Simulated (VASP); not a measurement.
# SiC (r_r2.a) in VASP: single point with r2SCAN+rVV10

Aim: the single point of SiC (r_r2.a) with r2SCAN+rVV10.

Program: VASP 6.6.1. These are calculated values, not measurements. Logs are shortened: lines on timing, memory, paths and dates and some standing lists are left out, and cuts for length are marked.

**1. The cell of the first run**

The cell holds a slab with vacuum, 2 atoms: a = 3.046 Å, b = 3.046 Å, c = 22.600 Å, α = 90.00°, β = 90.00°, γ = 120.00°.

**2. Single point, r2SCAN+rVV10**

Input file POSCAR:

```
SiC
1.0
    3.0455690309      0.0000000000      0.0000000000
   -1.5227845155      2.6375401498      0.0000000000
    0.0000000000      0.0000000000     22.6000000000
Si C
1 1
Direct
    0.3333333333      0.6666666667      0.3227898112
    0.6666666667      0.3333333333      0.3224829201
```

Input file INCAR.step1:

```
ALGO     = Normal         # electronic algorithm
DIPOL    = 0.5 0.5 0.323
EDIFF    = 1E-5           # SCF threshold, eV
ENCUT    = 580            # plane-wave cutoff, eV
GGA      = PE             # functional
GGA_COMPAT= F            
IDIPOL   = 3            
ISMEAR   = 0              # smearing method
LASPH    = T              # aspherical terms in the spheres
LCHARG   = F              # write CHGCAR
LDIPOL   = T            
LREAL    = F              # projectors in reciprocal space
LWAVE    = T              # write WAVECAR
NBANDS   = 11             # bands
NELM     = 120            # most SCF steps
NELMDL   = -8           
PREC     = Accurate       # precision mode
SIGMA    = 0.04           # smearing width, eV
```

Input file INCAR.step2:

```
ALGO     = Normal         # electronic algorithm
BPARAM   = 11.95        
CPARAM   = 0.0093       
DIPOL    = 0.5 0.5 0.323
EDIFF    = 1E-6           # SCF threshold, eV
ENCUT    = 580            # plane-wave cutoff, eV
GGA_COMPAT= F            
IDIPOL   = 3            
ISIF     = 2              # what is computed and relaxed
ISMEAR   = 0              # smearing method
ISTART   = 1            
IVDW_NL  = 2            
LASPH    = T              # aspherical terms in the spheres
LCHARG   = T              # write CHGCAR
LDIPOL   = T            
LELF     = T              # ELF
LMIXTAU  = T            
LREAL    = F              # projectors in reciprocal space
LUSE_VDW = T            
LVACPOTAV= T            
LVHAR    = T            
LWAVE    = F              # write WAVECAR
METAGGA  = R2SCAN         # meta-GGA
NBANDS   = 11             # bands
NELM     = 120            # most SCF steps
PREC     = Accurate       # precision mode
SIGMA    = 0.04           # smearing width, eV
```

Input file KPOINTS:

```
k-points
0
Gamma
  12 12 1
```

Potentials or basis: VASP PAW PBE potentials, release 64 (Si, C).

The run is started by

```bash
$ cat potpaw_PBE.64/Si/POTCAR potpaw_PBE.64/C/POTCAR > POTCAR
$ cp INCAR.step1 INCAR
$ mpirun -np 1 vasp_std > vasp.out
$ cp INCAR.step2 INCAR
$ mpirun -np 1 vasp_std > vasp.out
```

OUTCAR:

```text
BPARAM = 11.95
   EDIFF = 1E-6
   ENCUT = 580
   ISIF = 2
   ISMEAR = 0
   ISTART = 1
   IVDW_NL = 2
   LASPH = T
   LREAL = F
   METAGGA = R2SCAN
   NELM = 120
   PREC = Accurate

 ion  position               nearest neighbor table
   1  0.333  0.667  0.323-   2 1.76   2 1.76   2 1.76
   2  0.667  0.333  0.322-   1 1.76   1 1.76   1 1.76

  LATTYP: Found a hexagonal cell.
 ALAT       =     3.0455690309
 C/A-ratio  =     7.4206165648

  Lattice vectors:

 A1 = (   3.0455690309,   0.0000000000,   0.0000000000)
 A2 = (  -1.5227845155,   2.6375401498,   0.0000000000)
 A3 = (   0.0000000000,   0.0000000000,  22.6000000000)

Analysis of symmetry for initial positions (statically):
=====================================================================
 Subroutine PRICEL returns:
 Original cell was already a primitive cell.

 Routine SETGRP: Setting up the symmetry group for a
 hexagonal supercell.

 Subroutine GETGRP returns: Found  6 space group operations
 (whereof  6 operations were pure point group operations)
 out of a pool of 24 trial point group operations.

The static configuration has the point symmetry C_3v.

Analysis of symmetry for dynamics (positions and initial velocities):
=====================================================================
 Subroutine PRICEL returns:
 Original cell was already a primitive cell.

 Routine SETGRP: Setting up the symmetry group for a
 hexagonal supercell.

 Subroutine GETGRP returns: Found  6 space group operations
 (whereof  6 operations were pure point group operations)
 out of a pool of 24 trial point group operations.

The dynamic configuration has the point symmetry C_3v.

 Subroutine INISYM returns: Found  6 space group operations
 (whereof  6 operations are pure point group operations),
 and found     1 'primitive' translations

----------------------------------------------------------------------------------------

                                     Primitive cell

  volume of cell :     181.5415

  direct lattice vectors                    reciprocal lattice vectors
     3.045569031  0.000000000  0.000000000     0.328345866  0.189570574  0.000000000
    -1.522784515  2.637540150  0.000000000     0.000000000  0.379141148  0.000000000
     0.000000000  0.000000000 22.600000000     0.000000000  0.000000000  0.044247788

  length of vectors
     3.045569031  3.045569031 22.600000000     0.379141148  0.379141148  0.044247788

  position of ions in fractional coordinates (direct lattice)
     0.333333333  0.666666667  0.322789811
     0.666666667  0.333333333  0.322482920

  ion indices of the primitive-cell ions
   primitive index   ion index
                 1           1
                 2           2

----------------------------------------------------------------------------------------

 KPOINTS: k-points

Automatic generation of k-mesh.
 Grid dimensions read from file:
 generate k-points for:   12   12    1

 Generating k-lattice:

  Cartesian coordinates                     Fractional coordinates (reciprocal lattice)
     0.027362155  0.015797548  0.000000000     0.083333333  0.000000000  0.000000000
     0.000000000  0.031595096  0.000000000     0.000000000  0.083333333  0.000000000
     0.000000000  0.000000000  0.044247788     0.000000000  0.000000000  1.000000000

  Length of vectors
     0.031595096  0.031595096  0.044247788

  Shift w.r.t. Gamma in fractional coordinates (k-lattice)
     0.000000000  0.000000000  0.000000000

 Subroutine IBZKPT returns following result:
 ===========================================

 Found     19 irreducible k-points:

 Following reciprocal coordinates:
            Coordinates               Weight
  0.000000  0.000000  0.000000      1.000000
  0.083333 -0.000000  0.000000      6.000000
  0.166667 -0.000000  0.000000      6.000000
  0.250000  0.000000  0.000000      6.000000
  0.333333 -0.000000  0.000000      6.000000
  0.416667  0.000000  0.000000      6.000000
[... 11 lines left out ...]
  0.333333  0.250000  0.000000     12.000000
  0.333333  0.333333  0.000000      2.000000
   k-points           NKPTS =     19   k-points in BZ     NKDIM =     19   number of bands    NBANDS=     11
   number of dos      NEDOS =    301   number of ions     NIONS =      2
   total plane-waves  NPLWV = 103680
   dimension x,y,z NGX =    24 NGY =   24 NGZ =  180
   dimension x,y,z NGXF=    48 NGYF=   48 NGZF=  360
   ions per type =               1   1
   NGX,Y,Z   is equivalent  to a cutoff of  13.10, 13.10, 13.24 a.u.
   NGXF,Y,Z  is equivalent  to a cutoff of  26.20, 26.20, 26.48 a.u.
 SYSTEM =  unknown system
   PREC   = accura    normal or accurate (medium, high low for compatibility)
   ISTART =      1    job   : 0-new  1-cont  2-samecut
   ICHARG =      0    charge: 1-file 2-atom 10-const
   ISPIN  =      1    spin polarized calculation?
   LNONCOLLINEAR =      F non collinear calculations
   LSORBIT =      F    spin-orbit coupling
   LASPH  =      T    aspherical Exc in radial PAW
   ENCUT  =  580.0 eV  42.63 Ry    6.53 a.u.   5.98  5.98 44.38*2*pi/ulx,y,z
   NELM   =    120;   NELMIN=  2; NELMDL=  0     # of ELM steps
   EDIFF  = 0.1E-05   stopping-criterion for ELM
   LREAL  =      F    real-space projection
   EDIFFG = 0.1E-04   stopping-criterion for IOM
   NSW    =      0    number of steps for IOM
   IBRION =     -1    ionic relax: 0-MD 1-quasi-New 2-CG
   NFREE  =      0    steps in history (QN), initial steepest desc. (CG)
   ISIF   =      2    stress and relaxation
   ISYM   =      2    0-nonsym 1-usesym 2-fastsym
   POTIM  = 0.5000    time-step for ionic-motion
   TEBEG  =    0.0;   TEEND  =   0.0 temperature during run
   PSTRESS=    0.0 pullay stress
   NELECT =       8.0000    total number of electrons
   NUPDOWN=      -1.0000    fix difference up-down
   EMIN   =  10.00;   EMAX   =-10.00  energy-range for DOS
   EFERMI =   0.00;   METHOD = LEGACY
   ISMEAR =     0;   SIGMA  =   0.04  broadening in eV -4-tet -1-fermi 0-gaus
   EFERMI_NEDOS =   21; number of points for ismear=-14 and -15
   IALGO  =     38    algorithm
   IMIX   =      4    mixing-type and parameters
     AMIX     =   0.40;   BMIX     =  1.00
     AMIX_MAG =   1.60;   BMIX_MAG =  1.00
  volume/ion in A,a.u.               =      90.77       612.55
  Fermi-wavevector in a.u.,A,eV,Ry     =   0.578246  1.092727  4.549363  0.334369
  Thomas-Fermi vector in A             =   1.621475
   LORBIT       =      0    0 simple, 1 ext, 2 COOP (PROOUT), +10 PAW based schemes
   METAGGA = R2SCAN    functional components
   LHFCALC =     F    Hartree Fock is set to
   AEXX    =    0.0000 exact exchange contribution
   IVDW_NL    =     2    kernel type
   BPARAM     =11.9500
   IVDW    =     0    specifies the selected vdW correction
   LEPSILON=     F    determine dielectric tensor
   LRPA    =     F    only Hartree local field effects (RPA)
 non-spin polarized calculation
 Gauss-broadening in eV      SIGMA  =   0.04
  energy-cutoff  :      580.00
  volume of cell :      181.54
 maximum number of plane-waves:      5820
 NGX is ok and might be reduce to    24
   NGX = 11   NGY = 11   NGZ = 89

 number of electron       7.9999999 magnetization

 dipolmoment           0.000000      0.000000     -0.001708 electrons x Angstroem

 Free energy of the ion-electron system (eV)
  ---------------------------------------------------
  ext. energy  EPLUGINS =         0.00000000
  ---------------------------------------------------
  free energy    TOTEN  =       -17.91243021 eV

  energy without entropy =      -17.91243021  energy(sigma->0) =      -17.91243021

 E-fermi :  -3.5067     XC(G=0):  -1.9202

 val. band max:       -3.6870465606   @ k =   0.3333   0.3333   0.0000
 cond. band min:      -0.7636650394   @ k =   0.5000   0.0000   0.0000
 fundamental gap:      2.9233815212
 Fermi energy:        -3.5066982774

 k-point     1 :       0.0000    0.0000    0.0000
  band No.  band energies     occupation
      1     -18.3229      2.00000
      2      -7.7828      2.00000
      3      -5.0085      2.00000
      4      -5.0085      2.00000
      5      -0.2193      0.00000
      6       1.4136      0.00000
      7       1.6336      0.00000
      8       2.3839      0.00000
      9       2.4064      0.00000
     10       3.7117      0.00000
     11       3.9987      0.00000

 k-point     2 :       0.0833   -0.0000    0.0000
  band No.  band energies     occupation
      1     -18.1998      2.00000
      2      -7.6517      2.00000
      3      -5.5234      2.00000
      4      -5.1520      2.00000
      5      -0.0326      0.00000
      6       1.5539      0.00000
      7       1.7856      0.00000
      8       2.5442      0.00000
      9       2.5469      0.00000
     10       3.8572      0.00000
     11       4.1074      0.00000

 k-point     3 :       0.1667   -0.0000    0.0000
  band No.  band energies     occupation
      1     -17.8348      2.00000
      2      -7.2627      2.00000
      3      -6.7800      2.00000
      4      -5.5084      2.00000
      5       0.4292      0.00000
      6       1.9570      0.00000
      7       2.2313      0.00000
      8       2.9090      0.00000
      9       2.9412      0.00000
     10       3.6548      0.00000
     11       4.2818      0.00000
[... 197 lines left out ...]
 k-point    18 :       0.3333    0.2500    0.0000
  band No.  band energies     occupation
      1     -14.8156      2.00000
      2     -11.2001      2.00000
      3      -9.1182      2.00000
      4      -3.9706      2.00000
      5      -0.4964      0.00000
      6       3.9112      0.00000
      7       4.2110      0.00000
      8       5.5095      0.00000
      9       7.0496      0.00000
     10       7.1266      0.00000
     11       7.3907      0.00000

 k-point    19 :       0.3333    0.3333    0.0000
  band No.  band energies     occupation
      1     -14.5833      2.00000
      2     -11.1389      2.00000
      3      -9.6729      2.00000
      4      -3.6870      2.00000
      5      -0.6704      0.00000
      6       3.7500      0.00000
      7       4.4323      0.00000
      8       6.0282      0.00000
      9       7.6316      0.00000
     10       8.5114      0.00000
     11       8.5282      0.00000

------------------------ aborting loop because EDIFF is reached ----------------------------------------

  FORCE on cell =-STRESS in cart. coord.  units (eV):
  Direction    XX          YY          ZZ          XY          YZ          ZX
  --------------------------------------------------------------------------------------
  -------------------------------------------------------------------------------------
  Total        1.2864448      1.2864448     -0.0207277     -0.0000000      0.0000000     -0.0000000
  in kB       11.3533953     11.3533953     -0.1829304     -0.0000000      0.0000000     -0.0000000
  external PRESSURE =       7.5079534 kB  Pullay stress =       0.0000000 kB

 VOLUME and BASIS-vectors are now :
 -----------------------------------------------------------------------------
  energy-cutoff  :      580.00
  volume of cell :      181.54
      direct lattice vectors                 reciprocal lattice vectors
     3.045569031  0.000000000  0.000000000     0.328345866  0.189570574  0.000000000
    -1.522784515  2.637540150  0.000000000     0.000000000  0.379141148  0.000000000
     0.000000000  0.000000000 22.600000000     0.000000000  0.000000000  0.044247788

 POSITION                                       TOTAL-FORCE (eV/Angst)
 -----------------------------------------------------------------------------------
     -0.00000      1.75836      7.29505         0.000000     -0.000000     -0.042036
      1.52278      0.87918      7.28811        -0.000000      0.000000      0.042036
 -----------------------------------------------------------------------------------
    total drift:                                0.000000     -0.000000     -0.000014

  FREE ENERGIE OF THE ION-ELECTRON SYSTEM (eV)
  ---------------------------------------------------
  free  energy   TOTEN  =       -17.9124302127 eV

  energy  without entropy=      -17.9124302127  energy(sigma->0) =      -17.91243021

 vacuum level on the upper side and lower side of the slab         1.474         1.512
```

Run time: 15 min. Hardware: 1 thread of Intel Xeon 8259CL, shared host; peak memory 0.72 GiB.

What came out:

```
Free energy            : -17.9124 eV
Largest force          : 0.042 eV/Å
Band gap on the k mesh : 2.92 eV, indirect (least direct gap 3.02 eV)
```

Forces on the atoms (eV/Å):
```
Si   0.000  0.000 -0.042
C    0.000  0.000  0.042
```

Caveat: the PAW data sets were made with another functional, which shifts forces and pressure a little.
